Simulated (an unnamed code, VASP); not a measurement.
One calculation of Si2W, two programs

```
Si W
1.0
    -1.52972    1.52972    4.21363
     1.52972   -1.52972    4.21363
     1.52972    1.52972   -4.21363
Si W
2 1
Direct
  0.33466 0.33466 0.00000
  0.66534 0.66534 0.00000
  0.00000 0.00000 0.00000
```

Alike in both runs: task single point; functional LDA; k mesh 20 × 20 × 20; occupations gaussian, width 0.15 eV; no spin polarisation.

|  | VASP | unnamed code |
| --- | --- | --- |
| version | VASP 6.6.1 | unnamed code |
| potentials or method | VASP PAW LDA potentials, release 64 (Si, W_sv) | scalar-relativistic, plane waves, PAW |
| plane-wave cutoff (eV) | 520 | 420 |
| valence electrons in the cell | 22 | 22 |

|  | VASP | unnamed code | unnamed code less VASP |
| --- | --- | --- | --- |
| gap on the k mesh at the Fermi level (eV) | none | none | - |
| pressure (GPa) | 1.6 | 1.0 | -0.69 |
| traceless stress, the component that is largest in VASP (GPa) | -27.43 | -27.35 | +0.076 |
| rms of the force components (eV/Å) | 0.058 | 0.071 | +0.0128 |

The unnamed code warns that its potentials were made for another functional, while VASP's fit it. LDA's correlation is that of Perdew and Zunger in VASP and of Perdew and Wang (1992) in the unnamed code. Atom by atom the forces differ by 0.013 eV/Å (rms over components). A gap of «none» marks a metal or a gap that the smearing closes.

Neither program's run includes spin-orbit coupling.

Time and hardware:

|  | VASP | unnamed code |
| --- | --- | --- |
| wall time | not given | 17 s |
| run on | 1 core | 2 threads |
| processor | Intel Xeon 8259CL | Arm Neoverse N1 |
| launch command | `mpirun -np 1 vasp_std > vasp.out` | `dft run input.yaml --threads 2 --pin off --max-ram 4096MiB --backend cpu --events-out ev --progress --plain --runs-dir out` |

Each run was timed once on a host shared with other jobs, which can slow it. A run may also have computed things that aren't shown. The unnamed code was a development build. These times show the scale of the cost.
